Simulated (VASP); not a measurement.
## Sr2Ta: relaxation of cell and atoms with PBE

The system is Sr2Ta.

```
CELL_PARAMETERS angstrom
5.83906 0.00000 0.00000
-2.91953 5.05677 0.00000
0.00000 0.00000 3.15501
ATOMIC_POSITIONS crystal
Sr 0.33333 0.66667 0.50000
Sr 0.66667 0.33333 0.50000
Ta 0.00000 0.00000 0.00000
```

| Quantity | Value |
| --- | --- |
| Program | VASP 6.6.1 |
| Task | relaxation of cell and atoms |
| Functional | PBE |
| Potentials or basis | VASP PAW PBE potentials, release 64 (Sr_sv, Ta_pv) |
| Cutoff | 500 eV |
| k mesh | 3 × 3 × 6 |
| Occupations | gaussian, width 0.1 eV |
| Spin | no spin polarisation |
| Dipole correction | no |
| Further INCAR settings | ALGO = Normal; EDIFF = 1e-07; IBRION = 2; EDIFFG = -0.04; NSW = 90; ISIF = 3 |

```
Relaxed volume                        : 30.60 Å³/atom
Relaxed cell                          : a = 5.814 Å, b = 5.814 Å, c = 3.136 Å, α = 90.00°, β = 90.00°, γ = 120.00°
Space group after relaxing (to 0.1 Å) : P6/mmm (No. 191)
Energy gained by relaxing             : 0.7 meV/atom
Ionic steps                           : 2
Pressure after relaxing               : 0.0 GPa
Band gap on the k mesh                : zero (an odd number of electrons rules out a gap without spin polarisation)
```

The path:
```tsv
step	energy change (eV)	largest force (eV/Å)	pressure (GPa)	volume (Å³)
1	0.0000	0.0000	-0.52	93.16
2	-0.0022	0.0000	0.02	91.80
```

Final structure:
```
CELL_PARAMETERS angstrom
5.81362 0.00000 0.00000
-2.90681 5.03474 0.00000
0.00000 0.00000 3.13637
ATOMIC_POSITIONS crystal
Sr 0.33333 0.66667 0.50000
Sr 0.66667 0.33333 0.50000
Ta 0.00000 0.00000 0.00000
```

Levels at points of the mesh, in eV from the Fermi level:
| k point | band 12 | band 13 | band 14 | band 15 | band 16 | band 17 | band 18 | band 19 |
| --- | --- | --- | --- | --- | --- | --- | --- | --- |
| (0.00, 0.00, 0.00) | -4.88 | -1.38 | -0.05 | -0.05 | 0.17 | 0.17 | 1.39 | 1.51 |
| (0.00, 0.00, 0.50) | -0.95 | -0.95 | -0.95 | -0.93 | -0.93 | -0.52 | 1.87 | 1.87 |

Run time: 47 s on 1 thread of Intel Xeon 8481C (shared host), peak memory 0.24 GiB.

Caveat: the k points lie up to 0.42 Å⁻¹ apart in the final cell, too coarse for converged energies and pressures of a metal; spin-orbit coupling is left out, which moves the levels of the heavy elements.
